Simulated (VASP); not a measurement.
## KCaYZn2P2S2 (an interface model): single point with LDA

KCaYZn2P2S2 (an interface model):

```xyz
9
Lattice="7.7980 0.0143 -0.0258 0.0075 4.0876 -0.0145 -0.0244 -0.0264 7.4128" Properties=species:S:1:pos:R:3 pbc="T T T"
Zn    0.9561    1.4918    0.7098
Zn    6.7981    3.3951    1.3549
P     6.2581    1.4818    1.0813
P     2.1561    3.4888    1.0233
Ca    4.0385    1.1175    2.2034
Y     2.4727    3.5460    5.4268
K     6.4649    4.0737    5.8263
S     0.9896    1.5182    4.6685
S     4.4213    1.8927    4.9849
```

| Property | Result |
| --- | --- |
| Program | VASP 6.6.1 |
| Task | single point |
| Functional | LDA |
| Potentials or basis | VASP PAW LDA potentials, release 64 (Zn, P, Ca_sv, Y_sv, K_sv, S) |
| Cutoff | 400 eV |
| k mesh | 2 × 4 × 2 |
| Occupations | fermi-dirac, width 0.1 eV |
| Spin | no spin polarisation |
| Dipole correction | no |
| Further INCAR settings | ALGO = Normal; EDIFF = 1e-06; NBANDS = 48 |

```yaml
Pressure: -1.9 GPa
Largest_force: 3.463 eV/Å
Band_gap_on_the_k_mesh: 1.09 eV
```

Forces on the atoms (eV/Å):
```
Zn   0.217 -0.164  0.262
Zn   1.530  2.893  1.133
P    0.685 -2.680 -1.158
P   -0.317 -0.021 -0.751
Ca  -1.737  0.424  1.081
Y   -0.063  0.115  0.419
K    0.025 -0.387 -0.804
S   -0.042  0.174  0.573
S   -0.299 -0.353 -0.757
```

Stress tensor (GPa, compression positive):
```
-0.03  1.13 -0.87
 1.13 -2.69  0.67
-0.87  0.67 -2.93
```

Levels at points of the mesh, in eV from the valence-band top:
```csv
k point,band 35,band 36,band 37,band 38,band 39,band 40,band 41,band 42
"(0.00, 0.00, 0.00)",-0.55,-0.42,-0.31,0.00,1.09,1.72,2.34,2.84
"(0.50, 0.00, 0.00)",-0.76,-0.50,-0.43,-0.40,1.14,2.20,2.64,3.00
"(0.00, 0.50, 0.00)",-1.10,-0.55,-0.49,-0.27,1.85,2.30,2.62,3.00
"(0.50, 0.50, 0.00)",-1.09,-0.60,-0.45,-0.22,1.60,1.94,2.47,2.53
"(0.00, 0.00, 0.50)",-0.68,-0.43,-0.20,-0.01,1.16,2.05,2.54,2.77
"(0.50, 0.00, 0.50)",-0.74,-0.51,-0.40,-0.30,1.19,2.38,2.68,3.04
"(0.00, 0.50, 0.50)",-0.84,-0.66,-0.58,-0.39,1.80,2.33,2.65,2.86
"(0.50, 0.50, 0.50)",-0.91,-0.75,-0.52,-0.26,1.53,1.89,2.00,2.45
```

It took 4 min on 1 thread of Intel(R) Xeon(R) Processor (Emerald Rapids), on a shared host, peak memory 0.29 GiB.

Caveat: the k points lie up to 0.42 Å⁻¹ apart.
